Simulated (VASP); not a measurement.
The system is I.

```
I
1.0
     3.63503   -2.39502    0.00000
     3.63503    2.39502    0.00000
     0.00000    0.00000    9.79344
I
4
Direct
  0.85070 0.14930 0.88440
  0.35070 0.64930 0.61560
  0.14930 0.85070 0.11560
  0.64930 0.35070 0.38440
```

```yaml
Program: VASP 6.6.1
Task: relaxation of volume and atoms at fixed shape
Functional: r2SCAN
Potentials_or_basis: VASP PAW PBE potentials, release 64 (I)
Cutoff: 600 eV
k_mesh: 5 × 5 × 2
Occupations: gaussian, width 0.05 eV
Spin: no spin polarisation
```

At the start: pressure 1.2 GPa; volume 42.63 Å³/atom.

Problem. Where does the relaxation end?

Solution. Over 6 steps the energy falls by 12.1 meV/atom and the volume is 42.88 Å³/atom (+0.6 %); space group Cmce (No. 64, to 0.1 Å) before and after.

Step by step:
| step | energy change (eV) | largest force (eV/Å) | pressure (GPa) | volume (Å³) |
| --- | --- | --- | --- | --- |
| 1 | 0.0000 | 0.6266 | 1.19 | 170.52 |
| 2 | -0.0333 | 0.1583 | -0.74 | 178.44 |
| 3 | -0.0427 | 0.0854 | -0.17 | 175.77 |
| 4 | -0.0450 | 0.0697 | -0.13 | 174.79 |
| 5 | -0.0481 | 0.0324 | -0.01 | 172.49 |
| 6 | -0.0484 | 0.0179 | 0.05 | 171.53 |

Final structure:
```
I
1.0
     3.64218   -2.39973    0.00000
     3.64218    2.39973    0.00000
     0.00000    0.00000    9.81269
I
4
Direct
  0.84858 0.15142 0.88068
  0.34858 0.65142 0.61932
  0.15142 0.84858 0.11932
  0.65142 0.34858 0.38068
```

Caveat: the PAW data sets were made with another functional, which shifts forces and pressure a little.

Cost: the r2SCAN cell relaxation behind this (4 atoms in its input) needed 6.5 min of wall time on one MPI rank of Intel Xeon 6975P-C (Granite Rapids). Launch command: `mpirun -np 1 vasp_std > vasp.out`. The host was shared with other jobs.
